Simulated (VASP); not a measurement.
**CsBr: single point with PBE**

The system is CsBr.

```
CELL_PARAMETERS angstrom
0.00000 3.44574 3.44574
3.44574 0.00000 3.44574
3.44574 3.44574 0.00000
ATOMIC_POSITIONS crystal
Cs 0.00000 0.00000 0.00000
Br 0.50000 0.50000 0.50000
```

| Item | Value |
| --- | --- |
| Program | VASP 6.6.1 |
| Task | single point |
| Functional | PBE |
| Potentials or basis | VASP PAW PBE potentials, release 64 (Cs_sv, Br) |
| Cutoff | 500 eV |
| k mesh | 7 × 7 × 7 |
| Occupations | gaussian, width 0.105 eV |
| Spin | no spin polarisation |

The pressure is 3.8 GPa and the band gap on the k mesh is 4.79 eV (least direct gap 4.82 eV).

Levels at points of the mesh, in eV from the valence-band top:
```csv
k point,band 6,band 7,band 8,band 9,band 10,band 11
"(0.00, 0.00, 0.00)",-0.03,-0.03,-0.03,4.79,6.45,6.45
```

It took 11 s on 1 thread of Intel(R) Xeon(R) 6975P-C (Granite Rapids), on a shared host, peak memory 0.21 GiB.

Caveat: the cell stands under pressure; spin-orbit coupling is left out, which moves the levels of the heavy elements; an odd mesh through Γ misses points on the zone boundary, where band edges can lie.
